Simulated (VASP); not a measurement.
# H3C2N in VASP: single point with PBE

Aim: the single point of H3C2N with PBE.

Program: VASP 6.6.1. These are calculated values, not measurements. Logs are shortened: lines on timing, memory, paths and dates and some standing lists are left out, and cuts for length are marked.

### Step 1. The cell of the first run

The cell holds a disordered packing, 36 atoms: a = 8.453 Å, b = 8.593 Å, c = 8.499 Å, α = 89.35°, β = 90.76°, γ = 88.55°.

### Step 2. Single point, PBE

INCAR

```
PREC = Accurate
ENCUT = 520
EDIFF = 1E-6
ISMEAR = -1
SIGMA = 0.02
LREAL = Auto
LASPH = True
NELM = 120
ALGO = Normal
ISIF = 2
LWAVE = False
LCHARG = False
GGA = PE
NBANDS = 72
GGA_COMPAT = False
```

KPOINTS

```
Automatic mesh
0
Gamma
  1 1 1
```

POSCAR

```
H3C2N
1.0
    8.4521230000      0.1080500000     -0.0564350000
    0.1080500000      8.5920930000      0.0485120000
   -0.0564350000      0.0485120000      8.4990690000
C N H
12 6 18
Direct
    0.9697927449      0.5733496865      0.4440152108
    0.9726849156      0.5684051962      0.2723261807
    0.4232059062      0.9160361937      0.6514766356
    0.2690499635      0.9387992697      0.5808566567
    0.0753021967      0.3184157533      0.8535173317
    0.2053915326      0.3691703846      0.7474679965
    0.8582144650      0.8551957624      0.8317200480
    0.7794302834      0.9546338851      0.9477950996
    0.4902858534      0.5511067371      0.0301837757
    0.4122254780      0.6473020616      0.1315040538
    0.6887911840      0.2069090937      0.4430643352
    0.5402213306      0.1986393372      0.3380900895
    0.9291694605      0.5709635334      0.1408200234
    0.1485422362      0.9645849518      0.5142315042
    0.3065740698      0.3925021923      0.6629150135
    0.7156958855      1.0528718653      1.0244078942
    0.3082198342      0.7046758165      0.1887511624
    0.4260872978      0.2123686176      0.2673638501
    1.0719604363      0.5282615746      0.5071342593
    0.9449945864      0.6919785762      0.4833660610
    0.8763446588      0.4891467021      0.4806440595
    0.5062626093      0.9372433792      0.5486487261
    0.4515245362      0.9856949443      0.7591965372
    0.4379782256      0.7904582203      0.6902603793
    0.0473281944      0.4040096936      0.9440412413
   -0.0252540021      0.2841720195      0.7646824655
    0.1031439986      0.2013783001      0.9151180756
    0.7700874126      0.7954796796      0.7659273707
    0.9513381193      0.9184100125      0.7594755214
    0.9253310112      0.7636789186      0.8846820121
    0.6023632497      0.4963853799      0.0829754085
    0.4166760027      0.4600811678     -0.0264269354
    0.5316043632      0.6219303451     -0.0746870031
    0.7211389691      0.3259557598      0.4336809963
    0.6608957297      0.1723415119      0.5651368425
    0.7673553167      0.1182956658      0.3891799135
```

Potentials or basis: VASP PAW PBE potentials, release 64 (C, N, H).

Launch:

```sh
cat potpaw_PBE.64/C/POTCAR potpaw_PBE.64/N/POTCAR potpaw_PBE.64/H/POTCAR > POTCAR
mpirun -np 1 vasp_gam > vasp.out
```

OUTCAR:

```text
PREC = Accurate
   ENCUT = 520
   EDIFF = 1E-6
   ISMEAR = -1
   LREAL = Auto
   LASPH = True
   NELM = 120
   ISIF = 2
   GGA = PE

 ion  position               nearest neighbor table
   1  0.970  0.573  0.444-  19 1.07  20 1.09  21 1.13   2 1.46
   2  0.973  0.568  0.272-  13 1.17   1 1.46
   3  0.423  0.916  0.651-  23 1.13  24 1.13  22 1.14   4 1.44
   4  0.269  0.939  0.581-  14 1.17   3 1.44
   5  0.075  0.318  0.854-  25 1.09  27 1.15  26 1.17   6 1.50
   6  0.205  0.369  0.747-  15 1.14   5 1.50
   7  0.858  0.855  0.832-  30 1.05  28 1.07  29 1.15   8 1.47
   8  0.779  0.955  0.948-  16 1.19   7 1.47
   9  0.490  0.551  0.030-  32 1.12  31 1.13  33 1.14  10 1.37
  10  0.412  0.647  0.132-  17 1.12   9 1.37
  11  0.689  0.207  0.443-  34 1.07  36 1.10  35 1.11  12 1.53
  12  0.540  0.199  0.338-  18 1.13  11 1.53
  13  0.929  0.571  0.141-   2 1.17
  14  0.149  0.965  0.514-   4 1.17
  15  0.307  0.393  0.663-   6 1.14
  16  0.716  0.053  0.024-   8 1.19
  17  0.308  0.705  0.189-  10 1.12
  18  0.426  0.212  0.267-  12 1.13
[... 16 lines left out ...]
  35  0.661  0.172  0.565-  11 1.11
  36  0.767  0.118  0.389-  11 1.10

  LATTYP: Found a triclinic cell.
 ALAT       =    12.0179759206
 B/A-ratio  =     0.7072234850
 C/A-ratio  =     1.0155861886
 COS(alpha) =     0.0012374508
 COS(beta)  =     0.5167975113
 COS(gamma) =     0.6991660721

  Lattice vectors:

 A1 = (  -0.1644850000,  -8.5435810000,   8.4505570000)
 A2 = (  -0.0564350000,   0.0485120000,   8.4990690000)
 A3 = (  -8.5601730000,  -8.7001430000,   0.0079230000)

Analysis of symmetry for initial positions (statically):
=====================================================================
 Subroutine PRICEL returns:
 Original cell was already a primitive cell.

 Routine SETGRP: Setting up the symmetry group for a
 triclinic supercell.

 Subroutine GETGRP returns: Found  1 space group operations
 (whereof  1 operations were pure point group operations)
 out of a pool of  2 trial point group operations.

The static configuration has the point symmetry C_1 .

Analysis of symmetry for dynamics (positions and initial velocities):
=====================================================================
 Subroutine PRICEL returns:
 Original cell was already a primitive cell.

 Routine SETGRP: Setting up the symmetry group for a
 triclinic supercell.

 Subroutine GETGRP returns: Found  1 space group operations
 (whereof  1 operations were pure point group operations)
 out of a pool of  2 trial point group operations.

The dynamic configuration has the point symmetry C_1 .

 Subroutine INISYM returns: Found  1 space group operations
 (whereof  1 operations are pure point group operations),
 and found     1 'primitive' translations

----------------------------------------------------------------------------------------

                                     Primitive cell

  volume of cell :     617.0674

  direct lattice vectors                    reciprocal lattice vectors
     8.452123000  0.108050000 -0.056435000     0.118337855 -0.001492644  0.000794300
     0.108050000  8.592093000  0.048512000    -0.001492644  0.116408656 -0.000674363
    -0.056435000  0.048512000  8.499069000     0.000794300 -0.000674363  0.117669070

  length of vectors
     8.453002006  8.592909306  8.499394813     0.118349934  0.116420178  0.117673683

  position of ions in fractional coordinates (direct lattice)
     0.969792745  0.573349687  0.444015211
     0.972684916  0.568405196  0.272326181
     0.423205906  0.916036194  0.651476636
     0.269049964  0.938799270  0.580856657
     0.075302197  0.318415753  0.853517332
     0.205391533  0.369170385  0.747467996
[... 28 lines left out ...]
     0.660895730  0.172341512  0.565136843
     0.767355317  0.118295666  0.389179914

  ion indices of the primitive-cell ions
   primitive index   ion index
                 1           1
                 2           2
                 3           3
                 4           4
                 5           5
                 6           6
[... 28 lines left out ...]
                35          35
                36          36

----------------------------------------------------------------------------------------

 KPOINTS: Automatic mesh

Automatic generation of k-mesh.
 Grid dimensions read from file:
 generate k-points for:    1    1    1

 Generating k-lattice:

  Cartesian coordinates                     Fractional coordinates (reciprocal lattice)
     0.118337855 -0.001492644  0.000794300     1.000000000  0.000000000  0.000000000
    -0.001492644  0.116408656 -0.000674363    -0.000000000  1.000000000  0.000000000
     0.000794300 -0.000674363  0.117669070     0.000000000  0.000000000  1.000000000

  Length of vectors
     0.118349934  0.116420178  0.117673683

  Shift w.r.t. Gamma in fractional coordinates (k-lattice)
     0.000000000  0.000000000  0.000000000

 Subroutine IBZKPT returns following result:
 ===========================================

 Found      1 irreducible k-points:

 Following reciprocal coordinates:
            Coordinates               Weight
  0.000000  0.000000  0.000000      1.000000
   k-points           NKPTS =      1   k-points in BZ     NKDIM =      1   number of bands    NBANDS=     72
   number of dos      NEDOS =    301   number of ions     NIONS =     36
   total plane-waves  NPLWV = 262144
   dimension x,y,z NGX =    64 NGY =   64 NGZ =   64
   dimension x,y,z NGXF=   128 NGYF=  128 NGZF=  128
   ions per type =              12   6  18
   NGX,Y,Z   is equivalent  to a cutoff of  12.59, 12.38, 12.52 a.u.
   NGXF,Y,Z  is equivalent  to a cutoff of  25.17, 24.76, 25.04 a.u.
 SYSTEM =  unknown system
   PREC   = accura    normal or accurate (medium, high low for compatibility)
   ISTART =      0    job   : 0-new  1-cont  2-samecut
   ICHARG =      2    charge: 1-file 2-atom 10-const
   ISPIN  =      1    spin polarized calculation?
   LNONCOLLINEAR =      F non collinear calculations
   LSORBIT =      F    spin-orbit coupling
   LASPH  =      T    aspherical Exc in radial PAW
   ENCUT  =  520.0 eV  38.22 Ry    6.18 a.u.  15.72 15.98 15.80*2*pi/ulx,y,z
   NELM   =    120;   NELMIN=  2; NELMDL= -5     # of ELM steps
   EDIFF  = 0.1E-05   stopping-criterion for ELM
   LREAL  =      T    real-space projection
   EDIFFG = 0.1E-04   stopping-criterion for IOM
   NSW    =      0    number of steps for IOM
   IBRION =     -1    ionic relax: 0-MD 1-quasi-New 2-CG
   NFREE  =      0    steps in history (QN), initial steepest desc. (CG)
   ISIF   =      2    stress and relaxation
   ISYM   =      2    0-nonsym 1-usesym 2-fastsym
   POTIM  = 0.5000    time-step for ionic-motion
   TEBEG  =    0.0;   TEEND  =   0.0 temperature during run
   PSTRESS=    0.0 pullay stress
   NELECT =      96.0000    total number of electrons
   NUPDOWN=      -1.0000    fix difference up-down
   EMIN   =  10.00;   EMAX   =-10.00  energy-range for DOS
   EFERMI =   0.00;   METHOD = LEGACY
   ISMEAR =    -1;   SIGMA  =   0.02  broadening in eV -4-tet -1-fermi 0-gaus
   EFERMI_NEDOS =   21; number of points for ismear=-14 and -15
   IALGO  =     38    algorithm
   IMIX   =      4    mixing-type and parameters
     AMIX     =   0.40;   BMIX     =  1.00
     AMIX_MAG =   1.60;   BMIX_MAG =  1.00
  volume/ion in A,a.u.               =      17.14       115.67
  Fermi-wavevector in a.u.,A,eV,Ry     =   0.880483  1.663872 10.547924  0.775251
  Thomas-Fermi vector in A             =   2.000849
   LORBIT       =      0    0 simple, 1 ext, 2 COOP (PROOUT), +10 PAW based schemes
   GGA     = PE    functional components
   LHFCALC =     F    Hartree Fock is set to
   AEXX    =    0.0000 exact exchange contribution
   IVDW    =     0    specifies the selected vdW correction
   LEPSILON=     F    determine dielectric tensor
   LRPA    =     F    only Hartree local field effects (RPA)
 non-spin polarized calculation
  energy-cutoff  :      520.00
  volume of cell :      617.07
 maximum number of plane-waves:      8306
 NGX is ok and might be reduce to    64

 number of electron      95.9999996 magnetization

 Free energy of the ion-electron system (eV)
  ---------------------------------------------------
  ext. energy  EPLUGINS =         0.00000000
  ---------------------------------------------------
  free energy    TOTEN  =      -219.14015783 eV

  energy without entropy =     -219.14015783  energy(sigma->0) =     -219.14015783

 E-fermi :  -4.5461     XC(G=0):  -5.6534

 val. band max:       -5.0563420635   @ k =   0.0000   0.0000   0.0000
 cond. band min:       0.7303544120   @ k =   0.0000   0.0000   0.0000
 fundamental gap:      5.7866964755
 Fermi energy:        -4.5461213251

 k-point     1 :       0.0000    0.0000    0.0000
  band No.  band energies     occupation
      1     -20.4158      2.00000
      2     -20.1968      2.00000
      3     -20.0343      2.00000
      4     -19.9596      2.00000
      5     -19.8723      2.00000
      6     -19.8387      2.00000
[... 52 lines left out ...]
     59       2.6075      0.00000
     60       2.7343      0.00000
 [bands above 60 left out]

------------------------ aborting loop because EDIFF is reached ----------------------------------------

  FORCE on cell =-STRESS in cart. coord.  units (eV):
  Direction    XX          YY          ZZ          XY          YZ          ZX
  --------------------------------------------------------------------------------------
  -------------------------------------------------------------------------------------
  Total        7.1258772     -1.1427081     -4.0841231     -5.6327240      1.8040628     -3.2923826
  in kB       18.5018979     -2.9669706    -10.6041721    -14.6250183      4.6841371     -8.5484671
  external PRESSURE =       1.6435850 kB  Pullay stress =       0.0000000 kB

 VOLUME and BASIS-vectors are now :
 -----------------------------------------------------------------------------
  energy-cutoff  :      520.00
  volume of cell :      617.07
      direct lattice vectors                 reciprocal lattice vectors
     8.452123000  0.108050000 -0.056435000     0.118337855 -0.001492644  0.000794300
     0.108050000  8.592093000  0.048512000    -0.001492644  0.116408656 -0.000674363
    -0.056435000  0.048512000  8.499069000     0.000794300 -0.000674363  0.117669070

 POSITION                                       TOTAL-FORCE (eV/Angst)
 -----------------------------------------------------------------------------------
      8.23370      5.05260      3.74680        -0.853888     -0.845412     -0.109137
      8.26730      5.00210      2.28720        -0.959691      0.217877     -0.177308
      3.63920      7.94800      5.55750         1.289496     -0.852592     -0.180716
      2.34270      8.12350      4.96710        -1.328132      0.677463     -0.330818
      0.62270      2.78540      7.26530        -0.069873     -1.660029     -1.784620
      1.73370      3.23040      6.35910        -2.684712     -1.531503      2.841709
[... 28 lines left out ...]
      5.57270      1.57960      4.77420         0.039379      0.224812     -0.318181
      6.47660      1.11820      3.27010         0.528425      0.584782      0.355354
 -----------------------------------------------------------------------------------
    total drift:                                0.026309     -0.017741      0.002910

  FREE ENERGIE OF THE ION-ELECTRON SYSTEM (eV)
  ---------------------------------------------------
  free  energy   TOTEN  =      -219.1401578319 eV

  energy  without entropy=     -219.1401578319  energy(sigma->0) =     -219.14015783
```

It took 78 s on 1 thread of Intel Xeon 8481C, shared host; peak memory 0.6 GiB.

Results:

```yaml
Free_energy: -219.1402 eV
Pressure: 0.2 GPa
Largest_force: 7.080 eV/Å
Band_gap_on_the_k_mesh: 5.79 eV
```

Forces in eV/Å, atoms in the order of the input:
```
C   -0.854 -0.845 -0.109
C   -0.960  0.218 -0.177
C    1.289 -0.853 -0.181
C   -1.328  0.677 -0.331
C   -0.070 -1.660 -1.785
C   -2.685 -1.532  2.842
C    0.729  1.607 -0.107
C   -0.737  2.184  0.814
C    3.583 -1.891 -3.103
C    2.051 -1.887 -1.660
C   -2.306 -1.851 -1.488
C    4.321  0.282  3.627
N    0.671 -0.138  0.405
N    0.577 -0.309  0.666
N    2.036  0.813 -1.649
N    1.290 -2.218 -1.421
N   -4.808  3.601  3.748
N   -3.410  0.141 -2.315
H    1.080 -0.100 -0.085
H   -0.150  0.108 -0.022
H    0.278  0.877 -0.183
H   -0.391 -0.166  1.253
H   -0.368 -0.084 -0.925
H   -0.017  0.672 -0.381
H   -0.418  0.120 -0.216
H    0.918  0.963  1.524
H    0.255  1.251 -0.567
H   -0.596 -0.074 -0.987
H   -1.410 -0.333  0.410
H    0.841 -1.212  1.258
H   -0.830  0.197 -0.445
H    0.254  0.416  0.773
H   -0.137 -0.445  0.754
H    0.733  0.659  0.027
H    0.039  0.225 -0.318
H    0.528  0.585  0.355
```

Levels at points of the mesh, in eV from the valence-band top:
| k point | band 44 | band 45 | band 46 | band 47 | band 48 | band 49 | band 50 | band 51 | band 52 | band 53 |
| --- | --- | --- | --- | --- | --- | --- | --- | --- | --- | --- |
| (0.00, 0.00, 0.00) | -0.26 | -0.21 | -0.14 | -0.06 | 0.00 | 5.79 | 6.59 | 6.61 | 6.70 | 6.90 |

Caveat: the k points lie up to 0.74 Å⁻¹ apart; the atoms stand as in a frame of molecular dynamics.
